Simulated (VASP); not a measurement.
Here is a VASP 6.6.1 calculation.

The input INCAR:

```
SYSTEM = PbSe
PREC = Accurate ; ENCUT = 520
EDIFF = 1E-7 ; ISMEAR = 0
SIGMA = 0.03 ; LREAL = .FALSE.
LASPH = .TRUE. ; NELM = 60
ALGO = Normal ; ISIF = 2
LWAVE = .FALSE. ; LCHARG = .FALSE.
GGA = PE ; IVDW = 12
NBANDS = 17
```

File KPOINTS:

```
regular mesh
0
G
  10 10 10
  0 0 0
```

The input POSCAR:

```
PbSe
1.0
    0.0000000000      3.0621500000      3.0621500000
    3.0621500000      0.0000000000      3.0621500000
    3.0621500000      3.0621500000      0.0000000000
Pb Se
1 1
Direct
    0.0244925951      0.0244925951     -0.0244925951
    0.5000000000      0.5000000000      0.5000000000
```

Potentials or basis: VASP PAW PBE potentials, release 64 (Pb_d, Se).

Command:

```sh
$ cat potpaw_PBE.64/Pb_d/POTCAR potpaw_PBE.64/Se/POTCAR > POTCAR
$ mpirun -np 1 vasp_std > vasp.out
```

Question: What does it give for the pressure?

Answer: 0.6 GPa.

Question: Predict the largest force.

Answer: 0.145 eV/Å.

Stress tensor (GPa, compression positive):
```
0.23 0.00 0.00
0.00 0.23 0.00
0.00 0.00 1.20
```

Caveat: the cell differs from its parent crystal (all Pb atoms moved -0.150 Å, as atom 1 towards its neighbour atom 2 (Se) at 3.062 Å).

Run time: the PBE+D3(BJ) single point behind this (2 atoms in its input) took 28 s on one MPI rank of Intel Xeon 6975P-C (Granite Rapids). The host was shared, so the time is rough.
